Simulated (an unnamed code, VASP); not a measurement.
One calculation of AlB2As3, two programs

```
Al B As
1.0
     3.58165    0.00000    0.00000
    -1.79083    3.10180    0.00000
     0.00000    0.00000   18.23416
Al B As
2 4 6
Direct
  0.33333 0.66667 0.00194
  0.66667 0.33333 0.50194
  0.33333 0.66667 0.32751
  0.33333 0.66667 0.67522
  0.66667 0.33333 0.17522
  0.66667 0.33333 0.82751
  0.33333 0.66667 0.13817
  0.33333 0.66667 0.44217
  0.33333 0.66667 0.79100
  0.66667 0.33333 0.29100
  0.66667 0.33333 0.63817
  0.66667 0.33333 0.94217
```

Alike in both runs: task relaxation of cell and atoms; functional PBE; k mesh 12 × 12 × 2; occupations gaussian, width 0.01 eV; no spin polarisation.

|  | VASP | unnamed code |
| --- | --- | --- |
| version | VASP 6.6.1 | unnamed code |
| potentials or method | VASP PAW PBE potentials, release 64 (Al, B, As) | scalar-relativistic, plane waves, PAW |
| plane-wave cutoff (eV) | 600 | 420 |
| valence electrons in the cell | 48 | 108 |

VASP gave:

```
gap on the k mesh at the Fermi level, each at its own relaxed structure (eV)  : 0.14
relaxed volume (Å³/atom)                                                      : 16.93
relaxed length of the cell vector where the two differ most in proportion (Å) : 3.583
```

Estimate the unnamed code's values.

gap on the k mesh at the Fermi level, each at its own relaxed structure (eV): 0.15; relaxed volume (Å³/atom): 16.88; relaxed length of the cell vector where the two differ most in proportion (Å): 3.579.

VASP's potentials hold 48 valence electrons a cell and the unnamed code's 108, so a difference there can come from the potentials and not from the codes.

How long it took:

|  | VASP | unnamed code |
| --- | --- | --- |
| wall time | not given | 85 s |
| run on | 1 core | 1 thread |
| processor | Intel Xeon 8259CL | AMD EPYC 9R45 (Zen 5) |
| launch command | `mpirun -np 1 vasp_std > vasp.out` | `dft run input.yaml --threads 1 --pin off --max-ram 2560MiB --backend cpu --events-out ev --progress --plain --runs-dir out` |

Each run was timed once on a host shared with other jobs, which can slow it. The unnamed code's time covers its whole relaxation, of 4 steps. The unnamed code was a development build. These times show the scale of the cost.
